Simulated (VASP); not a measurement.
# Ba4BSb2 (I4/mmm) in VASP: single point with r2SCAN

Aim: the single point of Ba4BSb2 with r2SCAN.

Program: VASP 6.6.1. These are calculated values, not measurements. Logs are shortened: lines on timing, memory, paths and dates and some standing lists are left out, and cuts for length are marked.

### 1 The cell of the first run

Symmetry: I4/mmm, No. 139, tetragonal system. Conventional cell: a = 5.166 Å, b = 5.166 Å, c = 18.001 Å, α = 90.00°, β = 90.00°, γ = 90.00°. Within 4.2 Å of Ba (site symmetry 4mm) lie 1 B at 3.18 Å and 5 Sb at 3.37 to 3.72 Å and 4 Ba at 4.09 Å. Ba (site symmetry mmm) has 2 B at 2.58 Å within 3.4 Å. B (site symmetry 4/mmm) has 6 Ba at 2.58 to 3.18 Å within 3.4 Å. Sb (site symmetry 4mm) has 9 Ba at 3.37 to 3.72 Å and 4 B at 4.40 Å within 4.5 Å.

### 2 Single point, r2SCAN

POSCAR reads:

```
Ba4BSb2
1.0
    0.0000000000      5.1655974506      0.0000001447
    5.1655974506      0.0000000000      0.0000001447
    2.5827989774      2.5827989774     -9.0003551082
Ba B Sb
4 1 2
Direct
    0.3235332227      0.3235332227      0.3529335545
    0.6764667773      0.6764667773      0.6470664455
    0.5000000000      0.0000000000      0.0000000000
    0.0000000000      0.5000000000      0.0000000000
    0.5000000000      0.5000000000      0.0000000000
    0.1364164308      0.1364164308      0.7271671385
    0.8635835692      0.8635835692      0.2728328615
```

INCAR.step1 reads:

```
  PREC = Accurate
  ENCUT = 520
  ISMEAR = -1
  SIGMA = 0.1
  LREAL = F
  LASPH = T
  NELM = 80
  NBANDS = 36
  GGA = PE
  ALGO = Normal
  EDIFF = 1E-4
  LWAVE = T
  LCHARG = F
```

INCAR.step2 reads:

```
  PREC = Accurate
  ENCUT = 520
  EDIFF = 1E-7
  ISMEAR = -1
  SIGMA = 0.1
  LREAL = F
  LASPH = T
  NELM = 80
  ALGO = Normal
  ISIF = 2
  LWAVE = F
  LCHARG = F
  METAGGA = R2SCAN
  LMIXTAU = T
  NBANDS = 36
  ISTART = 1
```

KPOINTS reads:

```
regular mesh
0
Gamma
  6 6 6
```

Potentials or basis: VASP PAW PBE potentials, release 64 (Ba_sv, B, Sb).

Command:

```console
cat potpaw_PBE.64/Ba_sv/POTCAR potpaw_PBE.64/B/POTCAR potpaw_PBE.64/Sb/POTCAR > POTCAR
cp INCAR.step1 INCAR
mpirun -np 1 vasp_std > vasp.out
cp INCAR.step2 INCAR
mpirun -np 1 vasp_std > vasp.out
```

OUTCAR:

```text
PREC = Accurate
   ENCUT = 520
   EDIFF = 1E-7
   ISMEAR = -1
   LREAL = F
   LASPH = T
   NELM = 80
   ISIF = 2
   METAGGA = R2SCAN
   ISTART = 1

 ion  position               nearest neighbor table
   1  0.324  0.324  0.353-   5 3.18   6 3.37   7 3.72   7 3.72   7 3.72   7 3.72   4 4.09   3 4.09
                             4 4.09   3 4.09   2 4.51   2 4.51   2 4.51   2 4.51
   2  0.676  0.676  0.647-   5 3.18   7 3.37   6 3.72   6 3.72   6 3.72   6 3.72   3 4.09   4 4.09
                             3 4.09   4 4.09   1 4.51   1 4.51   1 4.51   1 4.51
   3  0.500  0.000  0.000-   5 2.58   5 2.58   7 3.56   6 3.56   6 3.56   7 3.56   4 3.65   4 3.65
                             4 3.65   4 3.65   2 4.09   1 4.09   1 4.09   2 4.09
   4  0.000  0.500  0.000-   5 2.58   5 2.58   7 3.56   6 3.56   7 3.56   6 3.56   3 3.65   3 3.65
                             3 3.65   3 3.65   2 4.09   1 4.09   1 4.09   2 4.09
   5  0.500  0.500  0.000-   3 2.58   4 2.58   3 2.58   4 2.58   1 3.18   2 3.18
   6  0.136  0.136  0.727-   1 3.37   3 3.56   4 3.56   4 3.56   3 3.56   2 3.72   2 3.72   2 3.72
                             2 3.72
   7  0.864  0.864  0.273-   2 3.37   3 3.56   4 3.56   4 3.56   3 3.56   1 3.72   1 3.72   1 3.72
                             1 3.72

  LATTYP: Found a body centered tetragonal cell.
 ALAT       =     5.1655974506
 C/A-ratio  =     3.4847296325

  Lattice vectors:

 A1 = (  -2.5827989774,   2.5827984732,   9.0003552529)
 A2 = (   2.5827984732,  -2.5827989774,   9.0003552529)
 A3 = (   2.5827989774,   2.5827989774,  -9.0003551082)

Analysis of symmetry for initial positions (statically):
=====================================================================
 Subroutine PRICEL returns:
 Original cell was already a primitive cell.

 Routine SETGRP: Setting up the symmetry group for a
 body centered tetragonal supercell.

 Subroutine GETGRP returns: Found 16 space group operations
 (whereof 16 operations were pure point group operations)
 out of a pool of 16 trial point group operations.

The static configuration has the point symmetry D_4h.

Analysis of symmetry for dynamics (positions and initial velocities):
=====================================================================
 Subroutine PRICEL returns:
 Original cell was already a primitive cell.

 Routine SETGRP: Setting up the symmetry group for a
 body centered tetragonal supercell.

 Subroutine GETGRP returns: Found 16 space group operations
 (whereof 16 operations were pure point group operations)
 out of a pool of 16 trial point group operations.

The dynamic configuration has the point symmetry D_4h.

 Subroutine INISYM returns: Found 16 space group operations
[... 108 lines left out ...]
   LREAL  =      F    real-space projection
   EDIFFG = 0.1E-05   stopping-criterion for IOM
   NSW    =      0    number of steps for IOM
   IBRION =     -1    ionic relax: 0-MD 1-quasi-New 2-CG
   NFREE  =      0    steps in history (QN), initial steepest desc. (CG)
   ISIF   =      2    stress and relaxation
   ISYM   =      2    0-nonsym 1-usesym 2-fastsym
   POTIM  = 0.5000    time-step for ionic-motion
   TEBEG  =    0.0;   TEEND  =   0.0 temperature during run
   PSTRESS=    0.0 pullay stress
   NELECT =      53.0000    total number of electrons
   NUPDOWN=      -1.0000    fix difference up-down
   EMIN   =  10.00;   EMAX   =-10.00  energy-range for DOS
   EFERMI =   0.00;   METHOD = LEGACY
   ISMEAR =    -1;   SIGMA  =   0.10  broadening in eV -4-tet -1-fermi 0-gaus
   EFERMI_NEDOS =   21; number of points for ismear=-14 and -15
   IALGO  =     38    algorithm
   IMIX   =      4    mixing-type and parameters
     AMIX     =   0.40;   BMIX     =  1.00
     AMIX_MAG =   1.60;   BMIX_MAG =  1.00
  volume/ion in A,a.u.               =      34.31       231.53
  Fermi-wavevector in a.u.,A,eV,Ry     =   0.989312  1.869528 13.316537  0.978738
  Thomas-Fermi vector in A             =   2.120901
   LORBIT       =      0    0 simple, 1 ext, 2 COOP (PROOUT), +10 PAW based schemes
   METAGGA = R2SCAN    functional components
   LHFCALC =     F    Hartree Fock is set to
   AEXX    =    0.0000 exact exchange contribution
   IVDW    =     0    specifies the selected vdW correction
   LEPSILON=     F    determine dielectric tensor
   LRPA    =     F    only Hartree local field effects (RPA)
 non-spin polarized calculation
  energy-cutoff  :      520.00
  volume of cell :      240.16
 maximum number of plane-waves:      6529
 NGX is ok and might be reduce to    40

 number of electron      53.0000003 magnetization

 Free energy of the ion-electron system (eV)
  ---------------------------------------------------
  ext. energy  EPLUGINS =         0.00000000
  ---------------------------------------------------
  free energy    TOTEN  =      -167.80789488 eV

  energy without entropy =     -167.67171878  energy(sigma->0) =     -167.73980683

 E-fermi :   3.2077     XC(G=0):  -9.3477

 val. band max:        3.1928389632   @ k =   0.0000   0.0000   0.1667
 cond. band min:       3.2758910637   @ k =   0.0000   0.0000   0.3333
 fundamental gap:      0.0830521005
 Fermi energy:         3.2076985686

 k-point     1 :       0.0000    0.0000    0.0000
  band No.  band energies     occupation
      1     -25.3112      2.00000
      2     -25.2759      2.00000
      3     -25.0530      2.00000
      4     -24.7227      2.00000
      5     -10.7421      2.00000
      6     -10.7421      2.00000
[... 925 lines left out ...]
     35       6.9810      0.00000
     36       7.0466      0.00000

 [... further k-points ...]
[... 5 lines left out ...]
  --------------------------------------------------------------------------------------
  -------------------------------------------------------------------------------------
  Total        8.8554319      8.8554319      8.5122636      0.0000000      0.0000000      0.0000000
  in kB       59.0771530     59.0771530     56.7877779      0.0000000      0.0000001      0.0000001
  external PRESSURE =      58.3140280 kB  Pullay stress =       0.0000000 kB

 VOLUME and BASIS-vectors are now :
 -----------------------------------------------------------------------------
  energy-cutoff  :      520.00
  volume of cell :      240.16
      direct lattice vectors                 reciprocal lattice vectors
     0.000000000  5.165597451  0.000000145    -0.000000002  0.193588448  0.055553368
     5.165597451  0.000000000  0.000000145     0.193588448 -0.000000002  0.055553368
     2.582798977  2.582798977 -9.000355108     0.000000003  0.000000003 -0.111106725

 POSITION                                       TOTAL-FORCE (eV/Angst)
 -----------------------------------------------------------------------------------
      2.58280      2.58280     -3.17653         0.000000      0.000000     -0.016727
      5.16560      5.16560     -5.82383        -0.000000     -0.000000      0.016727
      0.00000      2.58280      0.00000         0.000000      0.000000      0.000000
      2.58280      0.00000      0.00000        -0.000000      0.000000      0.000000
      2.58280      2.58280      0.00000        -0.000000     -0.000000      0.000000
      2.58280      2.58280     -6.54476         0.000000      0.000000     -0.012568
      5.16560      5.16560     -2.45559        -0.000000     -0.000000      0.012568
 -----------------------------------------------------------------------------------
    total drift:                               -0.000000      0.000000      0.000000

  FREE ENERGIE OF THE ION-ELECTRON SYSTEM (eV)
  ---------------------------------------------------
  free  energy   TOTEN  =      -167.8078948850 eV

  energy  without entropy=     -167.6717187833  energy(sigma->0) =     -167.73980683
```

It took 18 min on 1 thread of Intel Xeon 8481C, shared host; peak memory 0.53 GiB.

Results:

```yaml
Free_energy: -167.8079 eV
Pressure: 5.8 GPa
Largest_force: 0.017 eV/Å
Band_gap_on_the_k_mesh: zero (an odd number of electrons rules out a gap without spin polarisation)
```

Forces on the atoms (eV/Å):
```
Ba   0.000  0.000 -0.017
Ba   0.000  0.000  0.017
Ba   0.000  0.000  0.000
Ba   0.000  0.000  0.000
B    0.000  0.000  0.000
Sb   0.000  0.000 -0.013
Sb   0.000  0.000  0.013
```

Levels at points of the mesh, in eV from the Fermi level:
```csv
k point,band 22,band 23,band 24,band 25,band 26,band 27,band 28,band 29,band 30,band 31
"(0.00, 0.00, 0.00)",-0.73,-0.70,-0.07,-0.07,0.78,1.12,1.31,1.90,2.01,2.01
"(0.50, 0.00, 0.00)",-1.10,-1.05,-0.80,-0.69,-0.68,-0.37,1.76,2.17,2.31,2.84
"(0.50, 0.50, 0.00)",-1.66,-1.03,-1.00,-0.81,-0.62,-0.60,-0.50,1.76,1.99,3.19
"(0.00, 0.00, 0.50)",-0.91,-0.77,0.10,0.10,0.32,0.94,1.14,1.72,2.53,2.53
```

Caveat: the cell stands under pressure; the PAW data sets were made with another functional, which shifts forces and pressure a little; spin-orbit coupling is left out, which moves the levels of the heavy elements; an odd number of electrons without spin polarisation forces a metal; a magnetic or distorted state may lie lower.

The gap in the log of VASP goes by the Fermi energy; the results here count the filled bands.